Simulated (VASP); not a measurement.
Mn:

```
Mn
1.0
     2.33246    0.00000    0.00000
     0.00000    2.33246    0.00000
     0.00000    0.00000    2.33246
Mn
1
Direct
  0.00000 0.00000 0.00000
```

This isn't the form of Mn at room conditions, which is a 58-atom cubic cell.

* Program: VASP 6.6.1
* Task: relaxation of cell and atoms
* Functional: PBEsol
* Potentials or basis: VASP PAW PBE potentials, release 64 (Mn_pv)
* Cutoff: 500 eV
* k mesh: 13 × 13 × 13
* Occupations: fermi-dirac, width 0.1 eV
* Spin: no spin polarisation

At the start: pressure -19.3 GPa; volume 12.69 Å³/atom.

Task: Where does the relaxation end?

Result: Over 4 steps the energy falls by 81.4 meV/atom and the volume is 11.46 Å³/atom (-9.7 %); space group Pm-3m (No. 221, to 0.1 Å) before and after.

Step by step:
```
step  energy change (eV)  largest force (eV/Å)  pressure (GPa)  volume (Å³)
   1              0.0000                0.0000          -19.33        12.69
   2              0.0717                0.0000           39.87        10.08
   3             -0.0813                0.0000           -0.72        11.49
   4             -0.0814                0.0000           -0.11        11.46
```

Final structure:
```cif
data_structure
_symmetry_space_group_name_H-M 'P 1'
_symmetry_Int_Tables_number 1
_cell_length_a 2.2548
_cell_length_b 2.2548
_cell_length_c 2.2548
_cell_angle_alpha 90.000
_cell_angle_beta 90.000
_cell_angle_gamma 90.000
_cell_volume 11.46
loop_
_atom_site_label
_atom_site_type_symbol
_atom_site_fract_x
_atom_site_fract_y
_atom_site_fract_z
_atom_site_occupancy
Mn1 Mn 0.00000 0.00000 0.00000 1
```

Caveat: the PAW data sets were made with another functional, which shifts forces and pressure a little; the run has no spin polarisation.

Time and hardware: the PBEsol cell relaxation behind this took 26 s (wall time) on one MPI rank of Intel Xeon 8259CL. The command was `mpirun -np 1 vasp_std > vasp.out`. The host was shared, so the time is rough.
